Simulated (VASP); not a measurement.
Wanted: the native input for a VASP 6.6.1 run.

* Task: relaxation of cell and atoms
* Functional: PBEsol
* Potentials or basis: VASP PAW PBE potentials, release 64 (Zn)
* Cutoff: 600 eV
* k mesh: 14 × 14 × 7
* Occupations: methfessel-paxton, width 0.1 eV
* Spin: no spin polarisation
* Target pressure: 2 GPa
* Dipole correction: no
* Further INCAR settings: ALGO = Normal; EDIFF = 1e-06; IBRION = 2; EDIFFG = -0.01; NSW = 80; ISIF = 3

The structure of Zn lies in POSCAR:

```
Zn
1.0
    2.6700000000      0.0000000000      0.0000000000
   -1.3350000000      2.3122880000      0.0000000000
    0.0000000000      0.0000000000      4.9660000000
Zn
2
Direct
    0.3333333333      0.6666666667      0.2500000000
    0.6666666667      0.3333333333      0.7500000000
```

The input as run:

INCAR

```
SYSTEM = Zn
PREC = Accurate
ENCUT = 600
EDIFF = 1E-6
ISMEAR = 1
SIGMA = 0.1
LREAL = .False.
LASPH = .True.
NELM = 60
ALGO = Normal
ISIF = 3
LWAVE = .False.
LCHARG = .False.
GGA = PS
IBRION = 2
NSW = 80
EDIFFG = -0.01
PSTRESS = 20.0
```

KPOINTS

```
Automatic mesh
0
Gamma
  14 14 7
  0 0 0
```

Potentials or basis: VASP PAW PBE potentials, release 64 (Zn).

Command:

```sh
$ cat potpaw_PBE.64/Zn/POTCAR > POTCAR
$ mpirun -np 1 vasp_std > vasp.out
```

Results of the run:

The relaxed volume is 13.79 Å³/atom. The relaxed cell is a = 2.628 Å, b = 2.628 Å, c = 4.613 Å, α = 90.00°, β = 90.00°, γ = 120.00° and the space group after relaxing (to 0.1 Å) is P6_3/mmc (No. 194). The energy change on relaxing (the run minimises the enthalpy) is -23.5 meV/atom and the ionic steps are 12. The pressure after relaxing is 2.0 GPa and the band gap on the k mesh is zero (bands 12 and 13 overlap by 3.65 eV).

Caveat: the cell is relaxed towards a set pressure, so the run minimises the enthalpy, not the energy; the PAW data sets were made with another functional, which shifts forces and pressure a little.

It took 6.2 min on 1 thread of Intel(R) Xeon(R) Platinum 8259CL CPU @ 2.50GHz (Skylake/Cascade Lake) (shared host), peak memory 0.2 GiB.
